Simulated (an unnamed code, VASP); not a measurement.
**Si3Mo in VASP and in the unnamed code**

```
Si Mo
1.0
     3.88431   -2.51606    0.00000
     3.88431    2.51606    0.00000
     0.00000    0.00000    5.93803
Si Mo
6 2
Direct
  0.39970 0.60030 0.87223
  0.60030 0.39970 0.37223
  0.01253 0.42150 0.68231
  0.42150 0.01253 0.18231
  0.57850 0.98747 0.68231
  0.98747 0.57850 0.18231
  0.11700 0.88300 0.51442
  0.88300 0.11700 0.01442
```

Change from the starting cell: the structure that the rattled cell fell into.

Alike in both runs: task single point; functional PBE; k mesh 4 × 4 × 4; occupations gaussian, width 0.1 eV; collinear spin.

|  | VASP | unnamed code |
| --- | --- | --- |
| version | VASP 6.6.1 | unnamed code |
| potentials or method | VASP PAW PBE potentials, release 64 (Si, Mo_sv) | scalar-relativistic, plane waves, PAW |
| plane-wave cutoff (eV) | 520 | 420 |
| valence electrons in the cell | 52 | 52 |

```tsv
	VASP	unnamed code	unnamed code less VASP
gap on the k mesh at the Fermi level (eV)	none	none	-
pressure (GPa)	-0.1	-0.2	-0.06
traceless stress, the component that is largest in VASP (GPa)	0.13	0.13	0.000
rms of the force components (eV/Å)	0.023	0.025	+0.0016
net moment per atom (μB)	0.00	0.00	0.000
```

Atom by atom the forces differ by 0.002 eV/Å (rms over components). A gap of «none» marks a metal or a gap that the smearing closes. With one functional, cell and mesh, what is left measures potentials, basis and numerics. The unnamed code's warnings: seeded moment not kept.

The k mesh is coarse, so the values compare programs but aren't converged.

How long it took:

|  | VASP | unnamed code |
| --- | --- | --- |
| wall time | not given | 26 s |
| run on | 1 core | 1 thread |
| processor | AMD EPYC 7R13 (Zen 3) | Intel Xeon at 2.7 GHz |
| launch command | `mpirun -np 1 vasp_std > vasp.out` | `dft run input.yaml --threads 1 --pin off --max-ram 2560MiB --backend cpu --events-out ev --progress --plain --runs-dir out` |

Each time is that of a single run on a host shared with other jobs, which can slow it. A time includes anything else that the run computed. The unnamed code was a development build. These times show the scale of the cost.
